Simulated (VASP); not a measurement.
Here is a VASP 6.6.1 calculation.

File INCAR:

```
ALGO = Fast
EDIFF = 1E-7
ENCUT = 520
GGA = PS
ISIF = 2
ISMEAR = 0
KPAR = 4
LASPH = T
LCHARG = F
LREAL = F
LWAVE = F
NBANDS = 36
NELM = 80
PREC = Accurate
SIGMA = 0.15
```

The input KPOINTS:

```
k-points
0
Gamma
  16 16 4
```

Contents of POSCAR:

```
Sn
1.0
   -1.7265390000      1.7755470000     -2.3383420000
   -1.7265390000     -1.7755470000      2.3383420000
   -0.2877565000     10.3573575000      5.0664076667
Sn
4
Direct
    0.0000000000     -0.1458333333      0.8750000000
    0.2500000000      0.7291666667      0.1250000000
    0.5000000000      0.4375000000      0.3750000000
    0.7500000000      0.1458333333      0.6250000000
```

Potentials or basis: VASP PAW PBE potentials, release 64 (Sn_d).

Command:

```console
$ cat potpaw_PBE.64/Sn_d/POTCAR > POTCAR
$ mpirun -np 4 vasp_std > vasp.out
```

Problem. What does it give for the largest force?

Solution. 0.044 eV/Å.

Problem. Estimate the pressure.

Solution. -3.7 GPa.

Forces in eV/Å, atoms in the order of the input:
```
Sn  -0.006 -0.043  0.007
Sn   0.006  0.043 -0.007
Sn   0.000  0.003 -0.004
Sn   0.000 -0.003  0.004
```

Caveat: the cell differs from its parent crystal (the part above a cut slid along it); the cell stands under tension; the PAW data sets were made with another functional, which shifts forces and pressure a little.

Cost: the PBEsol single point behind this (4 atoms in its input) took 12 min on 4 MPI ranks of virtual AMD Turin. The host was shared with other jobs.
